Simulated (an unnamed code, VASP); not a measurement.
# Si in VASP and in the unnamed code

File INCAR:

```
SYSTEM = Si
PREC = Accurate
ENCUT = 600
EDIFF = 1E-7
ISMEAR = 0
SIGMA = 0.1
LREAL = .False.
LASPH = .True.
NELM = 100
ALGO = Normal
ISIF = 3
LWAVE = .False.
LCHARG = .False.
GGA = PE
IBRION = 2
NSW = 100
EDIFFG = -0.01
```

The input KPOINTS:

```
Automatic mesh
0
Gamma
  28 28 28
  0 0 0
```

POSCAR

```
Si
1.0
   -1.3170384377      1.4646614141      1.8819035333
    1.3170384377     -1.4646614141      1.8819035333
    1.3170384377      1.4646614141     -1.8819035333
Si
1
Direct
    0.0000000000      0.0000000000      0.0000000000
```

Input for the unnamed code:

```yaml
crystal:
  lattice:
    - [-1.3170384377, 1.4646614141, 1.8819035333]
    - [1.3170384377, -1.4646614141, 1.8819035333]
    - [1.3170384377, 1.4646614141, -1.8819035333]
  atoms:
    - { symbol: Si, position: [0.0, 0.0, 0.0] }
basis:
  ecutwfc: 420
kpoints:
  mp_grid: { grid: [28, 28, 28] }
hamiltonian:
  xc: pbe
scf:
  occupations: { method: gaussian, width: 0.1 }
output:
  forces: true
  stress: true
  eigenvalues: true
relax:
  adjacent_minimum: "off"
  f_tol: 0.01
  max_steps: 80
  cell: { stress_tol: 0.05 }
```

Alike in both runs: task relaxation of cell and atoms; functional PBE; k mesh 28 × 28 × 28; occupations gaussian, width 0.1 eV; no spin polarisation.

```csv
,VASP,unnamed code
version,VASP 6.6.1,unnamed code
potentials or method,"VASP PAW PBE potentials, release 64 (Si)","scalar-relativistic, plane waves, PAW"
plane-wave cutoff (eV),600,420
valence electrons in the cell,4,4
```

```csv
,VASP,unnamed code,unnamed code less VASP
"gap on the k mesh at the Fermi level, each at its own relaxed structure (eV)",none,none,-
relaxed volume (Å³/atom),14.51,14.50,-0.003
relaxed length of the cell vector where the two differ most in proportion (Å),2.688,2.688,-0.0005
```

A gap of «none» marks a metal or a gap that the smearing closes.

Time and hardware:

- unnamed code: 10 min of wall time on 1 thread of an Intel Xeon at 2.5 GHz (Skylake/Cascade Lake), started by `dft run input.yaml --threads 1 --pin off --max-ram 2560MiB --backend cpu --events-out ev --progress --plain --runs-dir out`.

Each run was timed once on a host shared with other jobs, which can slow it. The unnamed code's time covers its whole relaxation, of 11 steps. The unnamed code was a development build. These times show the scale of the cost.
